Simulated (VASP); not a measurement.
# Ru (Pm-3m) in VASP: single point with LDA

Aim: the single point of Ru with LDA.

Program: VASP 6.6.1. These are calculated values, not measurements. Logs are shortened: lines on timing, memory, paths and dates and some standing lists are left out, and cuts for length are marked.

**1. The cell of the first run**

It takes space group Pm-3m (No. 221, cubic). The conventional cell has a = 3.979 Å, b = 3.979 Å, c = 3.979 Å, α = 90.00°, β = 90.00°, γ = 90.00°. Ru (site symmetry m-3m) has 6 Ru at 3.98 Å within 5.2 Å.

**2. Single point, LDA**

File INCAR:

```
ALGO = Normal ; EDIFF = 1E-6
ENCUT = 500 ; GGA = CA
GGA_COMPAT = False ; ISIF = 2
ISMEAR = -1 ; LASPH = True
LCHARG = False ; LREAL = False
LWAVE = False ; NBANDS = 13
NELM = 120 ; PREC = Accurate
SIGMA = 0.1
```

File KPOINTS:

```
k-points
0
Gamma
  6 6 6
```

File POSCAR:

```
Ru
1.0
    3.9785860000      0.0000000000      0.0000000000
    0.0000000000      3.9785860000      0.0000000000
    0.0000000000      0.0000000000      3.9785860000
Ru
1
Direct
    0.5000000000      0.5000000000      0.5000000000
```

Potentials or basis: VASP PAW LDA potentials, release 64 (Ru_pv).

Started as:

```sh
$ cat potpaw_LDA.64/Ru_pv/POTCAR > POTCAR
$ mpirun -np 1 vasp_std > vasp.out
```

OUTCAR:

```text
EDIFF = 1E-6
   ENCUT = 500
   GGA = CA
   ISIF = 2
   ISMEAR = -1
   LASPH = True
   LREAL = False
   NELM = 120
   PREC = Accurate

 ion  position               nearest neighbor table
   1  0.500  0.500  0.500-

  LATTYP: Found a simple cubic cell.
 ALAT       =     3.9785860000

  Lattice vectors:

 A1 = (   3.9785860000,   0.0000000000,   0.0000000000)
 A2 = (   0.0000000000,   3.9785860000,   0.0000000000)
 A3 = (   0.0000000000,   0.0000000000,   3.9785860000)

Analysis of symmetry for initial positions (statically):
=====================================================================
 Subroutine PRICEL returns:
 Original cell was already a primitive cell.

 Routine SETGRP: Setting up the symmetry group for a
 simple cubic supercell.

 Subroutine GETGRP returns: Found 48 space group operations
 (whereof 48 operations were pure point group operations)
 out of a pool of 48 trial point group operations.

The static configuration has the point symmetry O_h .

Analysis of symmetry for dynamics (positions and initial velocities):
=====================================================================
 Subroutine PRICEL returns:
 Original cell was already a primitive cell.

 Routine SETGRP: Setting up the symmetry group for a
 simple cubic supercell.

 Subroutine GETGRP returns: Found 48 space group operations
 (whereof 48 operations were pure point group operations)
 out of a pool of 48 trial point group operations.

The dynamic configuration has the point symmetry O_h .

 Subroutine INISYM returns: Found 48 space group operations
 (whereof 48 operations are pure point group operations),
 and found     1 'primitive' translations

----------------------------------------------------------------------------------------

                                     Primitive cell

  volume of cell :      62.9776

  direct lattice vectors                    reciprocal lattice vectors
     3.978586000  0.000000000  0.000000000     0.251345579  0.000000000  0.000000000
     0.000000000  3.978586000  0.000000000     0.000000000  0.251345579  0.000000000
     0.000000000  0.000000000  3.978586000     0.000000000  0.000000000  0.251345579

  length of vectors
     3.978586000  3.978586000  3.978586000     0.251345579  0.251345579  0.251345579

  position of ions in fractional coordinates (direct lattice)
     0.500000000  0.500000000  0.500000000

  ion indices of the primitive-cell ions
   primitive index   ion index
                 1           1

----------------------------------------------------------------------------------------

 KPOINTS: k-points

Automatic generation of k-mesh.
 Grid dimensions read from file:
 generate k-points for:    6    6    6

 Generating k-lattice:

  Cartesian coordinates                     Fractional coordinates (reciprocal lattice)
     0.041890930  0.000000000  0.000000000     0.166666667  0.000000000  0.000000000
     0.000000000  0.041890930  0.000000000     0.000000000  0.166666667  0.000000000
     0.000000000  0.000000000  0.041890930     0.000000000  0.000000000  0.166666667

  Length of vectors
     0.041890930  0.041890930  0.041890930

  Shift w.r.t. Gamma in fractional coordinates (k-lattice)
     0.000000000  0.000000000  0.000000000

 Subroutine IBZKPT returns following result:
 ===========================================

 Found     20 irreducible k-points:

 Following reciprocal coordinates:
            Coordinates               Weight
  0.000000  0.000000  0.000000      1.000000
  0.166667  0.000000  0.000000      6.000000
  0.333333  0.000000  0.000000      6.000000
  0.500000  0.000000  0.000000      3.000000
  0.166667  0.166667  0.000000     12.000000
  0.333333  0.166667  0.000000     24.000000
[... 12 lines left out ...]
  0.500000  0.500000  0.333333      6.000000
  0.500000  0.500000  0.500000      1.000000
   k-points           NKPTS =     20   k-points in BZ     NKDIM =     20   number of bands    NBANDS=     13
   number of dos      NEDOS =    301   number of ions     NIONS =      1
   total plane-waves  NPLWV =  27000
   dimension x,y,z NGX =    30 NGY =   30 NGZ =   30
   dimension x,y,z NGXF=    60 NGYF=   60 NGZF=   60
   ions per type =               1
   NGX,Y,Z   is equivalent  to a cutoff of  12.54, 12.54, 12.54 a.u.
   NGXF,Y,Z  is equivalent  to a cutoff of  25.07, 25.07, 25.07 a.u.
 SYSTEM =  unknown system
   PREC   = accura    normal or accurate (medium, high low for compatibility)
   ISTART =      0    job   : 0-new  1-cont  2-samecut
   ICHARG =      2    charge: 1-file 2-atom 10-const
   ISPIN  =      1    spin polarized calculation?
   LNONCOLLINEAR =      F non collinear calculations
   LSORBIT =      F    spin-orbit coupling
   LASPH  =      T    aspherical Exc in radial PAW
   ENCUT  =  500.0 eV  36.75 Ry    6.06 a.u.   7.25  7.25  7.25*2*pi/ulx,y,z
   NELM   =    120;   NELMIN=  2; NELMDL= -5     # of ELM steps
   EDIFF  = 0.1E-05   stopping-criterion for ELM
   LREAL  =      F    real-space projection
   EDIFFG = 0.1E-04   stopping-criterion for IOM
   NSW    =      0    number of steps for IOM
   IBRION =     -1    ionic relax: 0-MD 1-quasi-New 2-CG
   NFREE  =      0    steps in history (QN), initial steepest desc. (CG)
   ISIF   =      2    stress and relaxation
   ISYM   =      2    0-nonsym 1-usesym 2-fastsym
   POTIM  = 0.5000    time-step for ionic-motion
   TEBEG  =    0.0;   TEEND  =   0.0 temperature during run
   PSTRESS=    0.0 pullay stress
   NELECT =      14.0000    total number of electrons
   NUPDOWN=      -1.0000    fix difference up-down
   EMIN   =  10.00;   EMAX   =-10.00  energy-range for DOS
   EFERMI =   0.00;   METHOD = LEGACY
   ISMEAR =    -1;   SIGMA  =   0.10  broadening in eV -4-tet -1-fermi 0-gaus
   EFERMI_NEDOS =   21; number of points for ismear=-14 and -15
   IALGO  =     38    algorithm
   IMIX   =      4    mixing-type and parameters
     AMIX     =   0.40;   BMIX     =  1.00
     AMIX_MAG =   1.60;   BMIX_MAG =  1.00
  volume/ion in A,a.u.               =      62.98       424.99
  Fermi-wavevector in a.u.,A,eV,Ry     =   0.991719  1.874078 13.381427  0.983507
  Thomas-Fermi vector in A             =   2.123480
   LORBIT       =      0    0 simple, 1 ext, 2 COOP (PROOUT), +10 PAW based schemes
   GGA     = CA    functional components
   LHFCALC =     F    Hartree Fock is set to
   AEXX    =    0.0000 exact exchange contribution
   IVDW    =     0    specifies the selected vdW correction
   LEPSILON=     F    determine dielectric tensor
   LRPA    =     F    only Hartree local field effects (RPA)
 non-spin polarized calculation
  energy-cutoff  :      500.00
  volume of cell :       62.98
 maximum number of plane-waves:      1628
 NGX is ok and might be reduce to    30
   NGX = 15   NGY = 15   NGZ = 15

 number of electron      13.9999995 magnetization

 Free energy of the ion-electron system (eV)
  ---------------------------------------------------
  ext. energy  EPLUGINS =         0.00000000
  ---------------------------------------------------
  free energy    TOTEN  =        -2.84714871 eV

  energy without entropy =       -2.50211410  energy(sigma->0) =       -2.67463141

 E-fermi :  -1.2897     XC(G=0):  -6.8140

 val. band max:       -1.2987919838   @ k =   0.1667   0.1667   0.1667
 cond. band min:      -1.2884180366   @ k =   0.3333   0.0000   0.0000
 fundamental gap:      0.0103739472
 Fermi energy:        -1.2896777946

 k-point     1 :       0.0000    0.0000    0.0000
  band No.  band energies     occupation
      1     -42.5290      2.00000
      2     -42.5290      2.00000
      3     -42.5290      2.00000
      4      -3.0300      2.00000
      5      -1.9888      1.99816
      6      -1.9888      1.99816
      7      -1.1742      0.47928
      8      -1.1742      0.47928
      9      -1.1742      0.47928
     10       6.6809      0.00000
     11       6.6809      0.00000
     12       6.6809      0.00000
     13       8.8029      0.00000

 k-point     2 :       0.1667    0.0000    0.0000
  band No.  band energies     occupation
      1     -42.5303      2.00000
      2     -42.5289      2.00000
      3     -42.5289      2.00000
      4      -2.7746      2.00000
      5      -1.9699      1.99778
      6      -1.8668      1.99379
      7      -1.2381      0.74779
      8      -1.2381      0.74779
      9      -1.1688      0.46001
     10       4.6835      0.00000
     11       7.0097      0.00000
     12       7.0097      0.00000
     13       9.1943      0.00000

 k-point     3 :       0.3333    0.0000    0.0000
  band No.  band energies     occupation
      1     -42.5330      2.00000
      2     -42.5287      2.00000
      3     -42.5287      2.00000
      4      -2.2968      1.99992
      5      -1.9315      1.99674
      6      -1.3597      1.33652
      7      -1.3597      1.33652
      8      -1.2884      0.99370
      9      -1.1581      0.42296
     10       2.2261      0.00000
     11       7.8285      0.00000
     12       7.8285      0.00000
     13       9.6270      0.00000
[... 241 lines left out ...]
 k-point    19 :       0.5000    0.5000    0.3333
  band No.  band energies     occupation
      1     -42.5336      2.00000
      2     -42.5336      2.00000
      3     -42.5322      2.00000
      4      -1.8180      1.98990
      5      -1.6975      1.96670
      6      -1.6975      1.96670
      7      -1.1988      0.57469
      8      -0.9637      0.07396
      9       2.1438      0.00000
     10       3.1967      0.00000
     11       3.1967      0.00000
     12       5.6905      0.00000
     13       6.1079      0.00000

 k-point    20 :       0.5000    0.5000    0.5000
  band No.  band energies     occupation
      1     -42.5335      2.00000
      2     -42.5335      2.00000
      3     -42.5335      2.00000
      4      -1.7869      1.98624
      5      -1.7869      1.98624
      6      -1.7869      1.98624
      7      -0.9601      0.07144
      8      -0.9601      0.07144
      9       3.3115      0.00000
     10       3.6933      0.00000
     11       3.6933      0.00000
     12       3.6933      0.00000
     13       6.8497      0.00000

------------------------ aborting loop because EDIFF is reached ----------------------------------------

  FORCE on cell =-STRESS in cart. coord.  units (eV):
  Direction    XX          YY          ZZ          XY          YZ          ZX
  --------------------------------------------------------------------------------------
  -------------------------------------------------------------------------------------
  Total       -3.2449965     -3.2449965     -3.2449965      0.0000000      0.0000000     -0.0000000
  in kB      -82.5540851    -82.5540851    -82.5540851      0.0000000      0.0000000     -0.0000000
  external PRESSURE =     -82.5540851 kB  Pullay stress =       0.0000000 kB

 VOLUME and BASIS-vectors are now :
 -----------------------------------------------------------------------------
  energy-cutoff  :      500.00
  volume of cell :       62.98
      direct lattice vectors                 reciprocal lattice vectors
     3.978586000  0.000000000  0.000000000     0.251345579  0.000000000  0.000000000
     0.000000000  3.978586000  0.000000000     0.000000000  0.251345579  0.000000000
     0.000000000  0.000000000  3.978586000     0.000000000  0.000000000  0.251345579

 POSITION                                       TOTAL-FORCE (eV/Angst)
 -----------------------------------------------------------------------------------
      1.98929      1.98929      1.98929         0.000000      0.000000      0.000000
 -----------------------------------------------------------------------------------
    total drift:                                0.000000      0.000000      0.000000

  FREE ENERGIE OF THE ION-ELECTRON SYSTEM (eV)
  ---------------------------------------------------
  free  energy   TOTEN  =        -2.8471487115 eV

  energy  without entropy=       -2.5021141026  energy(sigma->0) =       -2.67463141
```

Run time: 20 s. Hardware: 1 thread of Intel Xeon 8259CL, shared host; peak memory 0.15 GiB.

Results:

```
Free energy            : -2.8471 eV
Pressure               : -8.3 GPa
Band gap on the k mesh : zero (band 7 reaches -0.96 eV, above the bottom of band 8 at -1.33 eV)
```
